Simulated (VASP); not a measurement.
ZnS: single point with r2SCAN

ZnS:

```
S Zn
1.0
     0.00000    2.49682    2.49682
     2.49682    0.00000    2.49682
     2.49682    2.49682    0.00000
S Zn
1 1
Direct
  0.00000 0.00000 0.00000
  0.50000 0.50000 0.50000
```

- Program: VASP 6.6.1
- Task: single point
- Functional: r2SCAN
- Potentials or basis: VASP PAW PBE potentials, release 64 (S, Zn)
- Cutoff: 550 eV
- k mesh: 12 × 12 × 12
- Occupations: gaussian, width 0.05 eV
- Spin: no spin polarisation

The pressure is 4.7 GPa and the band gap on the k mesh is 0.14 eV (least direct gap 2.94 eV).

Levels at points of the mesh, in eV from the valence-band top:
```csv
k point,band 6,band 7,band 8,band 9,band 10,band 11,band 12,band 13
"(0.00, 0.00, 0.00)",-6.56,-0.67,-0.67,-0.67,3.01,9.54,9.54,9.54
"(0.50, 0.00, 0.00)",-6.38,-5.61,-0.09,-0.09,4.48,6.03,6.03,8.73
"(0.50, 0.50, 0.00)",-5.82,-5.74,-2.80,-2.80,0.14,5.72,13.44,13.89
```

Wall time 3.1 min on 1 thread of Intel Xeon 8259CL, on a shared host, peak memory 0.16 GiB.

Caveat: the cell stands under pressure; semilocal functionals underestimate gaps, and a narrow one can read as zero; the PAW data sets were made with another functional, which shifts forces and pressure a little. A k mesh can miss the band edges.
